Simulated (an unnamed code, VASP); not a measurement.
# One calculation of InSb3, two programs

```
CELL_PARAMETERS angstrom
4.73331 0.00000 0.00000
0.00000 4.73331 0.00000
0.00000 0.00000 4.92265
ATOMIC_POSITIONS crystal
In 0.00000 0.00000 0.00000
Sb 0.50000 0.00000 0.50000
Sb 0.00000 0.50000 0.50000
Sb 0.50000 0.50000 0.00000
```

Change from the starting cell: strain +0.000 along x and y, +0.040 along z, atoms carried along.

Alike in both runs: task single point; functional PBE; dispersion D3(BJ); k mesh 10 × 10 × 10; occupations gaussian, width 0.15 eV; no spin polarisation.

|  | VASP | unnamed code |
| --- | --- | --- |
| version | VASP 6.6.1 | unnamed code |
| potentials or method | VASP PAW PBE potentials, release 64 (In_d, Sb) | scalar-relativistic, plane waves, PAW |
| plane-wave cutoff (eV) | 520 | 420 |
| valence electrons in the cell | 28 | 58 |

The unnamed code gave:

```
gap on the k mesh at the Fermi level (eV)                     : none
pressure (GPa)                                                : -2.1
traceless stress, the component that is largest in VASP (GPa) : -0.09
```

Task: Estimate VASP's values.

Result: gap on the k mesh at the Fermi level (eV): none; pressure (GPa): -2.1; traceless stress, the component that is largest in VASP (GPa): -0.10.

A gap of «none» marks a metal or a gap that the smearing closes. VASP's potentials hold 28 valence electrons a cell and the unnamed code's 58, so a difference there can come from the potentials and not from the codes.

Spin-orbit coupling is off throughout.

Cost of the runs:

|  | VASP | unnamed code |
| --- | --- | --- |
| wall time | not given | 12 s |
| run on | 1 core | 2 threads |
| processor | Intel Xeon 6975P-C (Granite Rapids) | Intel Xeon at 2.7 GHz |
| launch command | `mpirun -np 1 vasp_std > vasp.out` | `dft run input.yaml --threads 2 --pin off --max-ram 5120MiB --backend cpu --events-out ev --progress --plain --runs-dir out` |

Each time is that of a single run on a host shared with other jobs, which can slow it. A run may also have computed things that aren't shown. The unnamed code was a development build. These times show the scale of the cost.
